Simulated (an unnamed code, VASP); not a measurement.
**AgCl in VASP and in the unnamed code**

Contents of INCAR:

```
ALGO = Normal
EDIFF = 1E-8
ENCUT = 520
GGA = PS
ISIF = 2
ISMEAR = -1
LASPH = True
LCHARG = False
LEFG = True
LREAL = False
LWAVE = False
NBANDS = 26
NELM = 80
PREC = Accurate
SIGMA = 0.03
```

KPOINTS

```
k-points
0
Gamma
  9 9 8
```

The input POSCAR:

```
AgCl
1.0
    1.8771253955     -5.5750558207      0.0000000000
    1.8771253955      5.5750558207      0.0000000000
    0.0000000000      0.0000000000      3.9370741147
Ag Cl
2 2
Direct
    0.3965554000      0.6034446000      0.7500000000
    0.6034446000      0.3965554000      0.2500000000
    0.8654487300      0.1345512700      0.2500000000
    0.1345512700      0.8654487300      0.7500000000
```

Input for the unnamed code:

```yaml
crystal:
  lattice:
    - [1.8771253955, -5.5750558207, 0.0]
    - [1.8771253955, 5.5750558207, 0.0]
    - [0.0, 0.0, 3.9370741147]
  atoms:
    - { symbol: Ag, position: [0.3965554, 0.6034446, 0.75] }
    - { symbol: Ag, position: [0.6034446, 0.3965554, 0.25] }
    - { symbol: Cl, position: [0.86544873, 0.13455127, 0.25] }
    - { symbol: Cl, position: [0.13455127, 0.86544873, 0.75] }
kpoints:
  mp_grid: { grid: [9, 9, 8] }
scf:
  occupations: { method: fermi_dirac, width: 0.03 }
hamiltonian:
  xc: pbesol
  pseudopotentials: { kind: all_electron, datasets: crystal }
output:
  forces: true
  stress: true
  eigenvalues: true
  efg: { contact_densities: true }
```

Change from the starting cell: volume scaled by 1.01, crystal datasets.

Alike in both runs: task electric field gradients; functional PBEsol; k mesh 9 × 9 × 8; occupations fermi-dirac, width 0.03 eV; no spin polarisation.

|  | VASP | unnamed code |
| --- | --- | --- |
| version | VASP 6.6.1 | unnamed code |
| potentials or method | VASP PAW PBE potentials, release 64 (Ag, Cl), cutoff 520 eV | all-electron PAW with datasets made for the crystal, scalar-relativistic |

The unnamed code gave:

```
pressure (GPa)                                                : -3.3
traceless stress, the component that is largest in VASP (GPa) : 0.68
rms of the force components (eV/Å)                            : 0.014
size of Vzz on the site where it differs most (V/Å²)          : 46.9
```

Which values does VASP return?

Pressure (GPa): -3.4; traceless stress, the component that is largest in VASP (GPa): 0.71; rms of the force components (eV/Å): 0.016; size of Vzz on the site where it differs most (V/Å²): 50.3.

VASP's potentials were made for PBE, not for PBEsol. Atom by atom the forces differ by 0.002 eV/Å (rms over components). The unnamed code ran all-electron here, and VASP with PAW potentials.

Cost of the runs:

- unnamed code: 33 s of wall time on 1 thread of an Arm Neoverse V1, started by `dft run input.yaml --threads 1 --pin off --max-ram 6144MiB --backend cpu --events-out ev --progress --plain --runs-dir out`.

Each time is that of a single run on a shared host, so it is rough. A time includes anything else that the run computed. The unnamed code was a development build. These times show the scale of the cost.
